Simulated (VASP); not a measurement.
Set up this calculation in VASP 6.6.1, as the native input.

- Task: single point
- Functional: PBE
- Potentials or basis: VASP PAW PBE potentials, release 64 (Bi_d, Se)
- Cutoff: 520 eV
- k mesh: 8 × 8 × 8
- Occupations: fermi-dirac, width 0.02 eV
- Spin: no spin polarisation
- Dipole correction: no
- Further INCAR settings: ALGO = Normal; EDIFF = 1e-07; NBANDS = 32

The structure of Bi2Se3 lies in POSCAR:

```
Bi2Se3
1.0
    1.9883362263      1.1479664555      9.3641435680
   -1.9883362263      1.1479664555      9.3641435680
    0.0000000000     -2.2959329110      9.3641435680
Bi Se
2 3
Direct
    0.4016586861      0.4016586861      0.4016586861
    0.5983413139      0.5983413139      0.5983413139
    0.2080085987      0.2080085987      0.2080085987
    0.7919914013      0.7919914013      0.7919914013
    0.0000000000      0.0000000000      0.0000000000
```

This cell differs from its parent crystal: strain -4.0%.

These files were run (other wordings do the same):

INCAR

```
SYSTEM = Bi2Se3
PREC = Accurate
ENCUT = 520
EDIFF = 1E-7
ISMEAR = -1
SIGMA = 0.02
LREAL = .FALSE.
LASPH = .TRUE.
NELM = 80
ALGO = Normal
ISIF = 2
LWAVE = .FALSE.
LCHARG = .FALSE.
GGA = PE
NBANDS = 32
```

KPOINTS

```
Automatic mesh
0
G
  8 8 8
  0 0 0
```

Potentials or basis: VASP PAW PBE potentials, release 64 (Bi_d, Se).

The run is started by

```bash
$ cat potpaw_PBE.64/Bi_d/POTCAR potpaw_PBE.64/Se/POTCAR > POTCAR
$ mpirun -np 1 vasp_std > vasp.out
```

It gave:

| Item | Value |
| --- | --- |
| Pressure | 8.9 GPa |
| Largest force | 0.301 eV/Å |
| Band gap on the k mesh | 0.09 eV |

Caveat: the cell differs from its parent crystal (strain -4.0%); the cell stands under pressure; spin-orbit coupling is left out, which moves the levels of the heavy elements.

Run time: 28 min on 1 thread of Intel(R) Xeon(R) Platinum 8488C (Sapphire Rapids) (shared host), peak memory 0.81 GiB.
